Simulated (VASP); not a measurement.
A run of VASP 6.6.1 is set up as follows.

Contents of INCAR:

```
SYSTEM = HfW
PREC = Accurate ; ENCUT = 600
EDIFF = 1E-6 ; ISMEAR = 0
SIGMA = 0.1 ; LREAL = .FALSE.
LASPH = .TRUE. ; NELM = 80
ALGO = Normal ; ISIF = 3
LWAVE = .FALSE. ; LCHARG = .FALSE.
GGA = PE ; IBRION = 2
NSW = 90 ; EDIFFG = -0.04
```

File KPOINTS:

```
Automatic mesh
0
G
  6 6 6
  0 0 0
```

Contents of POSCAR:

```
HfW
1.0
    0.0000000000      2.9304303300      2.9304303300
    2.9304303300      0.0000000000      2.9304303300
    2.9304303300      2.9304303300      0.0000000000
Hf W
1 1
Direct
    0.7500000000      0.7500000000      0.7500000000
    0.0000000000      0.0000000000      0.0000000000
```

Potentials or basis: VASP PAW PBE potentials, release 64 (Hf_pv, W_sv).

Run with:

```sh
$ cat potpaw_PBE.64/Hf_pv/POTCAR potpaw_PBE.64/W_sv/POTCAR > POTCAR
$ mpirun -np 1 vasp_std > vasp.out
```

Task: What does it give for the band gap on the k mesh?

Result: Zero (bands 12 and 13 overlap by 0.38 eV).

Task: Estimate the relaxed cell.

Result: a = 4.342 Å, b = 4.342 Å, c = 4.342 Å, α = 60.00°, β = 60.00°, γ = 60.00°.

The path:
| step | energy change (eV) | largest force (eV/Å) | pressure (GPa) | volume (Å³) |
| --- | --- | --- | --- | --- |
| 1 | 0.0000 | 0.0000 | 11.14 | 50.33 |
| 2 | -0.1163 | 0.0000 | -5.56 | 64.18 |
| 3 | -0.2358 | 0.0000 | -0.06 | 57.89 |

Caveat: the volume moved by over 15 % at a fixed basis, so the end points are rough; spin-orbit coupling is left out, which moves the levels of the heavy elements.

Time and hardware: the PBE cell relaxation behind this (2 atoms in its input) needed 2.6 min of wall time on one MPI rank of Intel Xeon 8259CL. The host was shared, so the time is rough.
